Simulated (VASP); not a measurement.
# Fe (R-3m) in VASP: single point with PBE

Aim: the single point of Fe with PBE.

Everything below comes from runs of VASP 6.6.1. Logs are shortened: lines on timing, memory, paths and dates and some standing lists are left out, and cuts for length are marked.

## (1) The cell of the first run

The structure is trigonal, space group R-3m (No. 166). Conventional cell: a = 2.456 Å, b = 2.456 Å, c = 17.620 Å, α = 90.00°, β = 90.00°, γ = 120.00°. Fe (site symmetry -3m) has 12 Fe at 2.44 to 2.46 Å within 3.2 Å. Within 3.1 Å of Fe (site symmetry 3m) lie 12 Fe at 2.38 to 2.46 Å.

## (2) Single point, PBE

File INCAR:

```
ALGO = Fast ; EDIFF = 1E-6
ENCUT = 520 ; GGA = PE
ISIF = 2 ; ISMEAR = 0
LASPH = True ; LCHARG = False
LREAL = False ; LWAVE = False
NBANDS = 46 ; NELM = 80
PREC = Accurate ; SIGMA = 0.1
```

File KPOINTS:

```
k-points
0
Gamma
  21 21 3
```

File POSCAR:

```
Fe
1.0
    2.4556286091      0.0000000000      0.0000000000
   -1.2278143046      2.1266367578      0.0000000000
    0.0000000000      0.0000000000     17.6203499037
Fe
9
Direct
    0.0000000000      0.0000000000      0.0000000000
    0.3333333333      0.6666666667      0.1125328048
    0.0000000000      0.0000000000      0.2208005286
    0.3333333333      0.6666666667      0.3333333333
    0.6666666667      0.3333333333      0.4458661381
    0.3333333333      0.6666666667      0.5541338619
    0.6666666667      0.3333333333      0.6666666667
    0.0000000000      0.0000000000      0.7791994714
    0.6666666667      0.3333333333      0.8874671952
```

Potentials or basis: VASP PAW PBE potentials, release 64 (Fe).

Launch:

```console
cat potpaw_PBE.64/Fe/POTCAR > POTCAR
mpirun -np 1 vasp_std > vasp.out
```

OUTCAR:

```text
EDIFF = 1E-6
   ENCUT = 520
   GGA = PE
   ISIF = 2
   ISMEAR = 0
   LASPH = True
   LREAL = False
   NELM = 80
   PREC = Accurate

 ion  position               nearest neighbor table
   1  0.000  0.000  0.000-   2 2.44   9 2.44   9 2.44   2 2.44   9 2.44   2 2.44
   2  0.333  0.667  0.113-   3 2.38   3 2.38   3 2.38   1 2.44   1 2.44   1 2.44
   3  0.000  0.000  0.221-   2 2.38   2 2.38   2 2.38   4 2.44   4 2.44   4 2.44
   4  0.333  0.667  0.333-   3 2.44   3 2.44   3 2.44   5 2.44   5 2.44   5 2.44
   5  0.667  0.333  0.446-   6 2.38   6 2.38   6 2.38   4 2.44   4 2.44   4 2.44
   6  0.333  0.667  0.554-   5 2.38   5 2.38   5 2.38   7 2.44   7 2.44   7 2.44
   7  0.667  0.333  0.667-   8 2.44   8 2.44   8 2.44   6 2.44   6 2.44   6 2.44
   8  0.000  0.000  0.779-   9 2.38   9 2.38   9 2.38   7 2.44   7 2.44   7 2.44
   9  0.667  0.333  0.887-   8 2.38   8 2.38   8 2.38   1 2.44   1 2.44   1 2.44

  LATTYP: Found a hexagonal cell.
 ALAT       =     2.4556286091
 C/A-ratio  =     7.1754946324

  Lattice vectors:

 A1 = (   2.4556286091,   0.0000000000,   0.0000000000)
 A2 = (  -1.2278143046,   2.1266367578,   0.0000000000)
 A3 = (   0.0000000000,   0.0000000000,  17.6203499037)

Analysis of symmetry for initial positions (statically):
=====================================================================
 Subroutine PRICEL returns following result:

  LATTYP: Found a trigonal (rhomboedric) cell.
 ALAT       =     6.0421396712
 COS(alpha) =     0.9174125889

  Lattice vectors:

 A1 = (  -1.2278143044,   0.7088789192,  -5.8734499673)
 A2 = (   1.2278143043,   0.7088789194,  -5.8734499691)
 A3 = (   0.0000000002,  -1.4177578386,  -5.8734499673)

   3 primitive cells build up your supercell.

 Routine SETGRP: Setting up the symmetry group for a
 hexagonal supercell.

 Subroutine GETGRP returns: Found 12 space group operations
 (whereof 12 operations were pure point group operations)
 out of a pool of 24 trial point group operations.

The static configuration has the point symmetry D_3d.

Analysis of symmetry for dynamics (positions and initial velocities):
=====================================================================
 Subroutine PRICEL returns following result:

  LATTYP: Found a trigonal (rhomboedric) cell.
 ALAT       =     6.0421396712
 COS(alpha) =     0.9174125889

  Lattice vectors:

 A1 = (  -1.2278143044,   0.7088789192,  -5.8734499673)
 A2 = (   1.2278143043,   0.7088789194,  -5.8734499691)
 A3 = (   0.0000000002,  -1.4177578386,  -5.8734499673)

   3 primitive cells build up your supercell.

 Routine SETGRP: Setting up the symmetry group for a
 hexagonal supercell.

 Subroutine GETGRP returns: Found 12 space group operations
 (whereof 12 operations were pure point group operations)
 out of a pool of 24 trial point group operations.

The dynamic configuration has the point symmetry D_3d.

 Subroutine INISYM returns: Found 12 space group operations
 (whereof 12 operations are pure point group operations),
 and found     3 'primitive' translations

----------------------------------------------------------------------------------------

                                     Primitive cell

  volume of cell :      30.6725

  direct lattice vectors                    reciprocal lattice vectors
    -1.227814304  0.708878919 -5.873449967    -0.407227704  0.235113024 -0.056752562
     1.227814304  0.708878919 -5.873449969     0.407227704  0.235113024 -0.056752562
     0.000000000 -1.417757839 -5.873449967     0.000000000 -0.470226049 -0.056752562

  length of vectors
     6.042139671  6.042139673  6.042139671     0.473638460  0.473638460  0.473638460

  position of ions in fractional coordinates (direct lattice)
     0.000000000  0.000000000  0.000000000
     0.220800529  0.220800529  0.220800529
     0.779199471  0.779199471  0.779199471

  ion indices of the primitive-cell ions
   primitive index   ion index
                 1           1
                 2           8
                 3           3

----------------------------------------------------------------------------------------

 KPOINTS: k-points

Automatic generation of k-mesh.
 Grid dimensions read from file:
 generate k-points for:   21   21    3

 Generating k-lattice:

  Cartesian coordinates                     Fractional coordinates (reciprocal lattice)
     0.019391795  0.011195858  0.000000000     0.047619048 -0.000000000  0.000000000
     0.000000000  0.022391717  0.000000000     0.000000000  0.047619048  0.000000000
     0.000000000  0.000000000  0.018917521     0.000000000  0.000000000  0.333333333

  Length of vectors
     0.022391717  0.022391717  0.018917521

  Shift w.r.t. Gamma in fractional coordinates (k-lattice)
     0.000000000  0.000000000  0.000000000

 Subroutine IBZKPT returns following result:
 ===========================================

 Found    133 irreducible k-points:

 Following reciprocal coordinates:
            Coordinates               Weight
  0.000000  0.000000  0.000000      1.000000
  0.047619  0.000000  0.000000      6.000000
  0.095238  0.000000  0.000000      6.000000
  0.142857 -0.000000  0.000000      6.000000
  0.190476  0.000000  0.000000      6.000000
  0.238095  0.000000  0.000000      6.000000
[... 16 lines left out ...]
  0.142857  0.095238  0.000000     12.000000
  0.190476  0.095238  0.000000     12.000000
 [... further k-points ...]
   k-points           NKPTS =    133   k-points in BZ     NKDIM =    133   number of bands    NBANDS=     46
   number of dos      NEDOS =    301   number of ions     NIONS =      9
   total plane-waves  NPLWV =  45360
   dimension x,y,z NGX =    18 NGY =   18 NGZ =  140
   dimension x,y,z NGXF=    36 NGYF=   36 NGZF=  280
   ions per type =               9
   NGX,Y,Z   is equivalent  to a cutoff of  12.19, 12.19, 13.21 a.u.
   NGXF,Y,Z  is equivalent  to a cutoff of  24.37, 24.37, 26.42 a.u.
 SYSTEM =  unknown system
   PREC   = accura    normal or accurate (medium, high low for compatibility)
   ISTART =      0    job   : 0-new  1-cont  2-samecut
   ICHARG =      2    charge: 1-file 2-atom 10-const
   ISPIN  =      1    spin polarized calculation?
   LNONCOLLINEAR =      F non collinear calculations
   LSORBIT =      F    spin-orbit coupling
   LASPH  =      T    aspherical Exc in radial PAW
   ENCUT  =  520.0 eV  38.22 Ry    6.18 a.u.   4.57  4.57 32.76*2*pi/ulx,y,z
   NELM   =     80;   NELMIN=  2; NELMDL= -5     # of ELM steps
   EDIFF  = 0.1E-05   stopping-criterion for ELM
   LREAL  =      F    real-space projection
[... 7 lines left out ...]
   TEBEG  =    0.0;   TEEND  =   0.0 temperature during run
   PSTRESS=    0.0 pullay stress
   NELECT =      72.0000    total number of electrons
   NUPDOWN=      -1.0000    fix difference up-down
   EMIN   =  10.00;   EMAX   =-10.00  energy-range for DOS
   EFERMI =   0.00;   METHOD = LEGACY
   ISMEAR =     0;   SIGMA  =   0.10  broadening in eV -4-tet -1-fermi 0-gaus
   EFERMI_NEDOS =   21; number of points for ismear=-14 and -15
   IALGO  =     68    algorithm
   IMIX   =      4    mixing-type and parameters
     AMIX     =   0.40;   BMIX     =  1.00
     AMIX_MAG =   1.60;   BMIX_MAG =  1.00
  volume/ion in A,a.u.               =      10.22        69.00
  Fermi-wavevector in a.u.,A,eV,Ry     =   1.508558  2.850762 30.963441  2.275749
  Thomas-Fermi vector in A             =   2.618997
   LORBIT       =      0    0 simple, 1 ext, 2 COOP (PROOUT), +10 PAW based schemes
   GGA     = PE    functional components
   LHFCALC =     F    Hartree Fock is set to
   AEXX    =    0.0000 exact exchange contribution
   IVDW    =     0    specifies the selected vdW correction
   LEPSILON=     F    determine dielectric tensor
   LRPA    =     F    only Hartree local field effects (RPA)
 non-spin polarized calculation
 RMM-DIIS sequential band-by-band and
 Gauss-broadening in eV      SIGMA  =   0.10
  energy-cutoff  :      520.00
  volume of cell :       92.02
 maximum number of plane-waves:      2517
   NGX =  9   NGY =  9   NGZ = 65

 number of electron      72.0000038 magnetization

 Free energy of the ion-electron system (eV)
  ---------------------------------------------------
  ext. energy  EPLUGINS =         0.00000000
  ---------------------------------------------------
  free energy    TOTEN  =       -73.17422234 eV

  energy without entropy =      -73.11190518  energy(sigma->0) =      -73.14306376

 E-fermi :   6.8826     XC(G=0): -13.7720

 val. band max:        6.8825500142   @ k =   0.0000   0.0000   0.0000
 cond. band min:       6.8838785390   @ k =  -0.0476   0.3333   0.3333
 fundamental gap:      0.0013285249
 Fermi energy:         6.8826080624

 k-point     1 :       0.0000    0.0000    0.0000
  band No.  band energies     occupation
      1      -2.0271      2.00000
      2      -1.4912      2.00000
      3      -1.4912      2.00000
      4      -0.0475      2.00000
      5      -0.0475      2.00000
      6       1.4496      2.00000
[... 38 lines left out ...]
     45       7.0134      0.06436
     46       7.0140      0.06314

 k-point     2 :       0.0476    0.0000    0.0000
  band No.  band energies     occupation
      1      -1.9423      2.00000
      2      -1.4095      2.00000
      3      -1.4095      2.00000
      4       0.0264      2.00000
      5       0.0266      2.00000
      6       1.5175      2.00000
[... 38 lines left out ...]
     45       7.0690      0.00838
     46       7.0935      0.00286

 k-point     3 :       0.0952    0.0000    0.0000
  band No.  band energies     occupation
      1      -1.6909      2.00000
      2      -1.1684      2.00000
      3      -1.1681      2.00000
      4       0.2414      2.00000
      5       0.2431      2.00000
      6       1.7131      2.00000
[... 38 lines left out ...]
     45       7.1120      0.00118
     46       7.2137      0.00000

 k-point     4 :       0.1429   -0.0000    0.0000
  band No.  band energies     occupation
      1      -1.2834      2.00000
      2      -0.7808      2.00000
      3      -0.7793      2.00000
      4       0.5760      2.00000
      5       0.5820      2.00000
      6       2.0074      2.00000
[... 920 lines left out ...]
     45       7.3285      0.00000
     46       7.3300      0.00000

 k-point    23 :       0.1429    0.0952    0.0000
  band No.  band energies     occupation
      1      -0.5093      2.00000
      2      -0.0545      2.00000
      3      -0.0521      2.00000
      4       1.1685      2.00000
      5       1.1748      2.00000
      6       2.4983      2.00000
[... 38 lines left out ...]
     45       7.3784      0.00000
     46       7.3942      0.00000

 k-point    24 :       0.1905    0.0952    0.0000
  band No.  band energies     occupation
      1       0.1305      2.00000
      2       0.5243      2.00000
      3       0.5347      2.00000
      4       1.5765      2.00000
      5       1.5927      2.00000
      6       2.7303      2.00000
[... 38 lines left out ...]
     45       7.3914      0.00000
     46       7.4680      0.00000

 [... further k-points ...]

------------------------ aborting loop because EDIFF is reached ----------------------------------------

  FORCE on cell =-STRESS in cart. coord.  units (eV):
  Direction    XX          YY          ZZ          XY          YZ          ZX
  --------------------------------------------------------------------------------------
  -------------------------------------------------------------------------------------
  Total       -0.3423752     -0.3423752     -0.4382659      0.0000000      0.0000000      0.0000000
  in kB       -5.9613180     -5.9613180     -7.6309354      0.0000000      0.0000000      0.0000000
  external PRESSURE =      -6.5178571 kB  Pullay stress =       0.0000000 kB

 VOLUME and BASIS-vectors are now :
 -----------------------------------------------------------------------------
  energy-cutoff  :      520.00
  volume of cell :       92.02
      direct lattice vectors                 reciprocal lattice vectors
     2.455628609  0.000000000  0.000000000     0.407227704  0.235113024  0.000000000
    -1.227814305  2.126636758  0.000000000     0.000000000  0.470226049  0.000000000
     0.000000000  0.000000000 17.620349904     0.000000000  0.000000000  0.056752562

 POSITION                                       TOTAL-FORCE (eV/Angst)
 -----------------------------------------------------------------------------------
      0.00000      0.00000      0.00000        -0.000000     -0.000000      0.000000
     -0.00000      1.41776      1.98287         0.000000      0.000000      0.000830
      0.00000      0.00000      3.89058        -0.000000     -0.000000     -0.000830
     -0.00000      1.41776      5.87345        -0.000000     -0.000000      0.000000
      1.22781      0.70888      7.85632        -0.000000      0.000000      0.000830
     -0.00000      1.41776      9.76403         0.000000     -0.000000     -0.000830
      1.22781      0.70888     11.74690        -0.000000     -0.000000      0.000000
      0.00000      0.00000     13.72977         0.000000      0.000000      0.000830
      1.22781      0.70888     15.63748        -0.000000      0.000000     -0.000830
 -----------------------------------------------------------------------------------
    total drift:                               -0.000000      0.000000      0.000000

  FREE ENERGIE OF THE ION-ELECTRON SYSTEM (eV)
  ---------------------------------------------------
  free  energy   TOTEN  =       -73.1742223403 eV

  energy  without entropy=      -73.1119051797  energy(sigma->0) =      -73.14306376
```

Run time: 9.9 min. Hardware: 1 thread of AMD EPYC 9R45 (Zen 5), shared host; peak memory 0.45 GiB.

Results:

```yaml
Free_energy: -73.1742 eV
Pressure: -0.7 GPa
Band_gap_on_the_k_mesh: zero (bands 36 and 37 overlap by 1.74 eV)
```

Stress tensor (GPa, compression positive):
```
-0.60  0.00  0.00
 0.00 -0.60  0.00
 0.00  0.00 -0.76
```

Caveat: the run has no spin polarisation.
